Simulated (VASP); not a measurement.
A run of VASP 6.6.1 is set up as follows.

INCAR

```
SYSTEM = Si4Cl
PREC     = Accurate       ! precision mode
ENCUT    = 500            ! plane-wave cutoff, eV
EDIFF    = 1E-6           ! SCF threshold, eV
ISMEAR   = 0              ! smearing method
SIGMA    = 0.2            ! smearing width, eV
LREAL    = .False.        ! projectors in reciprocal space
LASPH    = .True.         ! aspherical terms in the spheres
NELM     = 120            ! most SCF steps
ALGO     = Normal         ! electronic algorithm
ISIF     = 2              ! what is computed and relaxed
LWAVE    = .False.        ! write WAVECAR
LCHARG   = .False.        ! write CHGCAR
GGA      = PE             ! functional
NBANDS   = 34             ! bands
GGA_COMPAT= .False.
```

The input KPOINTS:

```
Automatic mesh
0
Gamma
  3 3 3
  0 0 0
```

Contents of POSCAR:

```
Si4Cl
1.0
    5.4974046122      0.0000000000      0.0000000000
    0.0000000000      8.0805195993      0.0000000000
    0.0000000000      0.0000000000      7.1566041478
Si Cl
8 2
Direct
    0.5000000000      0.0000000000      0.3305942579
    0.0000000000      0.5000000000      0.1694057421
    0.5000000000      0.0000000000      0.6694057421
    0.0000000000      0.5000000000      0.8305942579
    0.6681758134      0.4055927514      0.0000000000
    0.3318241866      0.5944072486      0.0000000000
    0.1681758134      0.0944072486      0.5000000000
    0.8318241866      0.9055927514      0.5000000000
    0.5000000000      0.0000000000      0.0000000000
    0.0000000000      0.5000000000      0.5000000000
```

Potentials or basis: VASP PAW PBE potentials, release 64 (Si, Cl).

Run with:

```console
$ cat potpaw_PBE.64/Si/POTCAR potpaw_PBE.64/Cl/POTCAR > POTCAR
$ mpirun -np 1 vasp_std > vasp.out
```

Problem. What does it give for the largest force?

Solution. 0.030 eV/Å.

Problem. Estimate the pressure.

Solution. 0.5 GPa.

Problem. Predict the band gap on the k mesh.

Solution. Zero (bands 23 and 24 overlap by 1.61 eV).

Forces on the atoms (eV/Å):
```
Si   0.000  0.000  0.006
Si   0.000  0.000 -0.006
Si   0.000  0.000 -0.006
Si   0.000  0.000  0.006
Si   0.025  0.016  0.000
Si  -0.025 -0.016  0.000
Si   0.025 -0.016  0.000
Si  -0.025  0.016  0.000
Cl   0.000  0.000  0.000
Cl   0.000  0.000  0.000
```

Caveat: the k points lie up to 0.38 Å⁻¹ apart, too coarse for converged energies and pressures of a metal.

Time and hardware: the PBE single point behind this (10 atoms in its input) needed 2 min (wall time) on one MPI rank of Intel Xeon 8481C. The host was shared with other jobs, which can slow a run.
